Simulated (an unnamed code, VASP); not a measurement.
## One calculation of I, two programs

File POSCAR:

```
I
1.0
    3.6350350000     -2.3950200000      0.0000000000
    3.6350350000      2.3950200000      0.0000000000
    0.0000000000      0.0000000000      9.7934400000
I
4
Direct
    0.6493000000      0.3507000000      0.3844000000
    0.1493000000      0.8507000000      0.1156000000
    0.3507000000      0.6493000000      0.6156000000
    0.8507000000      0.1493000000      0.8844000000
```

Contents of INCAR.step1:

```
SYSTEM = I
PREC = Accurate ; ENCUT = 520
EDIFF = 1E-5 ; ISMEAR = -1
SIGMA = 0.05 ; LREAL = .FALSE.
LASPH = .TRUE. ; NELM = 80
ALGO = Normal ; ISIF = 2
LWAVE = .TRUE. ; LCHARG = .FALSE.
GGA = PE ; NBANDS = 22
KPAR = 4
```

File INCAR.step2:

```
SYSTEM = I
PREC = Accurate ; ENCUT = 520
EDIFF = 1E-6 ; ISMEAR = -1
SIGMA = 0.05 ; LREAL = .FALSE.
LASPH = .TRUE. ; NELM = 80
ALGO = Normal ; ISIF = 2
LWAVE = .FALSE. ; LCHARG = .FALSE.
GGA = PE ; LHFCALC = .TRUE.
AEXX = 0.25 ; PRECFOCK = Normal
ISTART = 1 ; NBANDS = 22
KPAR = 4
```

The input KPOINTS:

```
regular mesh
0
G
  6 6 2
  0 0 0
```

File input:

```
crystal:
  lattice:
    - [3.635035, -2.39502, 0.0]
    - [3.635035, 2.39502, 0.0]
    - [0.0, 0.0, 9.79344]
  atoms:
    - { symbol: I, position: [0.6493, 0.3507, 0.3844] }
    - { symbol: I, position: [0.1493, 0.8507, 0.1156] }
    - { symbol: I, position: [0.3507, 0.6493, 0.6156] }
    - { symbol: I, position: [0.8507, 0.1493, 0.8844] }
hamiltonian:
  xc: pbe0
  pseudopotentials: { kind: paw }
kpoints:
  mp_grid: { grid: [6, 6, 2] }
  band_path:
    path:
      - [[0.0, 0.0, 0.0], [0.3585278261, -0.3585278261, 0.0], [0.0, -0.5, 0.0], [0.0, -0.5, -0.5], [0.3585278261, -0.3585278261, -0.5], [0.0, 0.0, -0.5], [0.0, 0.0, 0.0], [-0.5, -0.5, 0.0], [-0.3585278261, -0.6414721739, 0.0], [-0.3585278261, -0.6414721739, -0.5], [-0.5, -0.5, -0.5], [-0.5, -0.5, 0.0]]
      - [[0.0, 0.0, -0.5], [-0.5, -0.5, -0.5]]
    npoints: 4
scf:
  occupations: { method: fermi_dirac, width: 0.05 }
  n_extra_bands: 10
output:
  forces: true
  stress: true
  eigenvalues: true
  fatbands: false
  write_density: true
  write_potential: true
  elf: true
  volumetric_format: npy
```

Alike in both runs: functional PBE0; k mesh 6 × 6 × 2; occupations fermi-dirac, width 0.05 eV; no spin polarisation.

|  | VASP | unnamed code |
| --- | --- | --- |
| version | VASP 6.6.1 | unnamed code |
| potentials or method | VASP PAW PBE potentials, release 64 (I) | unnamed-code PAW |
| plane-wave cutoff (eV) | 520 | 420 |
| valence electrons in the cell | 28 | 68 |
| task | single point | band structure |

```csv
,VASP,unnamed code,unnamed code less VASP
gap on the k mesh at the Fermi level (eV),2.85,2.84,-0.015
least direct gap on the mesh (eV),3.07,3.07,-0.003
pressure (GPa),0.8,0.9,+0.16
"traceless stress, the component that is largest in VASP (GPa)",0.16,0.03,-0.128
rms of the force components (eV/Å),0.127,0.149,+0.0225
```

Atom by atom the forces differ by 0.024 eV/Å (rms over components). VASP's potentials hold 28 valence electrons a cell and the unnamed code's 68, so a difference there can come from the potentials and not from the codes.

Neither program's run includes spin-orbit coupling.

Cost of the runs:

|  | VASP | unnamed code |
| --- | --- | --- |
| wall time | not given | 119 s |
| run on | 4 cores (one MPI rank each) | 2 threads |
| processor | Intel Xeon 6975P-C (Granite Rapids) | AMD EPYC 7R13 (Zen 3) |
| GPUs | none | 1 NVIDIA H100 GPU |
| launch command | `mpirun -np 4 vasp_std > vasp.out` | not recorded |

Each time is that of a single run on a shared host, so it is rough. A time includes anything else that the run computed. The unnamed code was a development build.
